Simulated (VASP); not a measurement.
Set up this calculation in VASP 6.6.1, as the native input.

* Task: single point
* Functional: BLYP
* Potentials or basis: VASP PAW PBE potentials, release 64 (Ni)
* Cutoff: 520 eV
* k mesh: 12 × 12 × 12
* Occupations: fermi-dirac, width 0.1 eV
* Spin: no spin polarisation
* Dipole correction: no
* Further INCAR settings: ALGO = Normal; EDIFF = 1e-06; NBANDS = 17

The structure of Ni lies in POSCAR:

```
Ni
1.0
    0.0000000000      2.6928447119      2.6928447119
    2.6928447119      0.0000000000      2.6928447119
    2.6928447119      2.6928447119      0.0000000000
Ni
2
Direct
    0.1250000000      0.1250000000      0.1250000000
    0.8750000000      0.8750000000      0.8750000000
```

This isn't the form of Ni at room conditions, which is fcc.

The input as run:

INCAR

```
SYSTEM = Ni
AGGAC = 1.0 ; AGGAX = 1.0
ALDAC = 0.0 ; ALDAX = 1.0
ALGO = Normal ; EDIFF = 1E-6
ENCUT = 520 ; GGA = B5
ISIF = 2 ; ISMEAR = -1
LASPH = .True. ; LCHARG = .False.
LREAL = .False. ; LWAVE = .False.
NBANDS = 17 ; NELM = 60
PREC = Accurate ; SIGMA = 0.1
```

KPOINTS

```
k-points
0
Gamma
  12 12 12
  0 0 0
```

Potentials or basis: VASP PAW PBE potentials, release 64 (Ni).

The run is started by

```bash
$ cat potpaw_PBE.64/Ni/POTCAR > POTCAR
$ mpirun -np 1 vasp_std > vasp.out
```

It gave:

```yaml
Pressure: -6.4 GPa
Band_gap_on_the_k_mesh: zero (bands 10 and 11 overlap by 0.24 eV)
```

Caveat: the cell stands under tension; the PAW data sets were made with another functional, which shifts forces and pressure a little; the run has no spin polarisation.

Wall time 83 s on 1 thread of Intel Xeon 8259CL, with other jobs on the host, peak memory 0.18 GiB.
